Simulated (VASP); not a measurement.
Wanted: the native input for a VASP 6.6.1 run.

```
Task                   : single point
Functional             : LDA
Potentials or basis    : VASP PAW LDA potentials, release 64 (Ti_sv, O)
Cutoff                 : 600 eV
k mesh                 : 10 × 10 × 10
Occupations            : gaussian, width 0.02 eV
Spin                   : no spin polarisation
Dipole correction      : no
Further INCAR settings : ALGO = Normal; EDIFF = 1e-06; NBANDS = 33
```

The structure of TiO2 lies in POSCAR:

```
TiO2
1.0
   -1.8579882806      1.8579882806      4.5001860505
    1.8579882806     -1.8579882806      4.5001860505
    1.8579882806      1.8579882806     -4.5001860505
Ti O
2 4
Direct
    0.0000000000      0.0000000000      0.0000000000
    0.7500000000      0.2500000000      0.5000000000
    0.2146790617      0.2146790617      0.0000000000
    0.9646790617      0.4646790617      0.5000000000
    0.5353209383      0.0353209383      0.5000000000
    0.7853209383      0.7853209383      0.0000000000
```

One way to write it, as run:

INCAR

```
SYSTEM = TiO2
PREC = Accurate ; ENCUT = 600
EDIFF = 1E-6 ; ISMEAR = 0
SIGMA = 0.02 ; LREAL = .FALSE.
LASPH = .TRUE. ; NELM = 120
ALGO = Normal ; ISIF = 2
LWAVE = .FALSE. ; LCHARG = .FALSE.
NBANDS = 33 ; GGA_COMPAT = .FALSE.
```

KPOINTS

```
regular mesh
0
G
  10 10 10
  0 0 0
```

Potentials or basis: VASP PAW LDA potentials, release 64 (Ti_sv, O).

The run is started by

```sh
$ cat potpaw_LDA.64/Ti_sv/POTCAR potpaw_LDA.64/O/POTCAR > POTCAR
$ mpirun -np 1 vasp_std > vasp.out
```

It gave:

```yaml
Pressure: 13.6 GPa
Largest_force: 0.046 eV/Å
Band_gap_on_the_k_mesh: 1.93 eV (least direct gap 2.42 eV)
```

Caveat: the cell stands under pressure.

Wall time 7 min on 1 thread of Oxide Virtual Turin-like Processor (shared host), peak memory 0.3 GiB.
